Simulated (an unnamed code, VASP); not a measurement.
# HgTe: VASP beside the unnamed code

```
Hg Te
1.0
     2.96643   -3.47839    0.00000
     2.96643    3.47839    0.00000
     0.00000    0.00000    5.87818
Hg Te
2 2
Direct
  0.34632 0.65368 0.75000
  0.65368 0.34632 0.25000
  0.77932 0.22068 0.75000
  0.22068 0.77932 0.25000
```

Alike in both runs: task single point; functional PBE; k mesh 10 × 10 × 8; occupations gaussian, width 0.15 eV; no spin polarisation.

|  | VASP | unnamed code |
| --- | --- | --- |
| version | VASP 6.6.1 | unnamed code |
| potentials or method | VASP PAW PBE potentials, release 64 (Hg, Te) | scalar-relativistic, plane waves, PAW |
| plane-wave cutoff (eV) | 500 | 420 |
| valence electrons in the cell | 36 | 72 |

|  | VASP | unnamed code | unnamed code less VASP |
| --- | --- | --- | --- |
| gap on the k mesh at the Fermi level (eV) | none | none | - |
| pressure (GPa) | -0.1 | -0.2 | -0.07 |
| traceless stress, the component that is largest in VASP (GPa) | -0.36 | -0.36 | -0.002 |
| rms of the force components (eV/Å) | 0.030 | 0.031 | +0.0005 |

Atom by atom the forces differ by 0.005 eV/Å (rms over components). A gap of «none» marks a metal or a gap that the smearing closes. With one functional, cell and mesh, what is left measures potentials, basis and numerics. VASP's potentials hold 36 valence electrons a cell and the unnamed code's 72, so a difference there can come from the potentials and not from the codes.

Spin-orbit coupling is off throughout.

Time and hardware:

|  | VASP | unnamed code |
| --- | --- | --- |
| wall time | not given | 69 s |
| run on | 1 core | 2 threads |
| processor | virtual AMD Turin | Intel Xeon at 2.5 GHz (Skylake/Cascade Lake) |
| launch command | `mpirun -np 1 vasp_std > vasp.out` | `dft run input.yaml --threads 2 --pin off --max-ram 5120MiB --backend cpu --events-out ev --progress --plain --runs-dir out` |

Each run was timed once on a host shared with other jobs, which can slow it. A run may also have computed things that aren't shown. The unnamed code was a development build.
